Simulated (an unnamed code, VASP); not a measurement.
One calculation of MgS, two programs

INCAR

```
ALGO = Normal
EDIFF = 1E-7
EDIFFG = -0.002
ENCUT = 600
GGA = CA
GGA_COMPAT = F
IBRION = 2
ISIF = 3
ISMEAR = 0
LASPH = T
LCHARG = F
LREAL = F
LWAVE = F
NELM = 120
NELMIN = 4
NSW = 100
PREC = Accurate
SIGMA = 0.02
```

KPOINTS

```
k-points
0
Gamma
  8 8 8
```

POSCAR

```
MgS
1.0
    0.0000000000      2.5950000000      2.5950000000
    2.5950000000      0.0000000000      2.5950000000
    2.5950000000      2.5950000000      0.0000000000
Mg S
1 1
Direct
    0.0000000000      0.0000000000      0.0000000000
    0.5000000000      0.5000000000      0.5000000000
```

Input for the unnamed code:

```yaml
crystal:
  lattice:
    - [0.0, 2.595, 2.595]
    - [2.595, 0.0, 2.595]
    - [2.595, 2.595, 0.0]
  atoms:
    - { symbol: Mg, position: [0.0, 0.0, 0.0] }
    - { symbol: S, position: [0.5, 0.5, 0.5] }
basis:
  ecutwfc: 420
kpoints:
  mp_grid: { grid: [8, 8, 8] }
hamiltonian:
  xc: lda
  pseudopotentials: { kind: paw, paw: { folder: soft_1 } }
scf:
  occupations: { method: gaussian, width: 0.02 }
output:
  forces: true
  stress: true
  eigenvalues: true
  write_density: true
  write_potential: true
  elf: true
  volumetric_format: npy
relax:
  adjacent_minimum: "off"
  f_tol: 0.002
  max_steps: 80
  cell: { stress_tol: 0.02 }
```

Alike in both runs: task relaxation of cell and atoms; functional LDA; k mesh 8 × 8 × 8; occupations gaussian, width 0.02 eV; no spin polarisation.

|  | VASP | unnamed code |
| --- | --- | --- |
| version | VASP 6.6.1 | unnamed code |
| potentials or method | VASP PAW LDA potentials, release 64 (Mg, S), cutoff 600 eV | scalar-relativistic, plane waves, PAW |
| valence electrons in the cell | 8 | 16 |

```csv
,VASP,unnamed code,unnamed code less VASP
"gap on the k mesh at the Fermi level, each at its own relaxed structure (eV)",2.66,2.65,-0.014
relaxed volume (Å³/atom),16.76,16.87,+0.117
relaxed cell length with the largest relative difference (Å),3.619,3.627,+0.0084
```

LDA's correlation is that of Perdew and Zunger in VASP and of Perdew and Wang (1992) in the unnamed code. VASP's potentials hold 8 valence electrons a cell and the unnamed code's 16, so a difference there can come from the potentials and not from the codes.

How long it took:

- unnamed code: 0.54 s of wall time on 6 threads of an AMD EPYC 9R45 (Zen 5), started by `dft run input.yaml --threads 6 --pin off --max-ram 18432MiB --backend cpu --events-out ev --progress --plain --runs-dir out`.

Each time is that of a single run on a shared host, so it is rough. The unnamed code's time covers its whole relaxation, of 5 steps. The unnamed code was a development build.
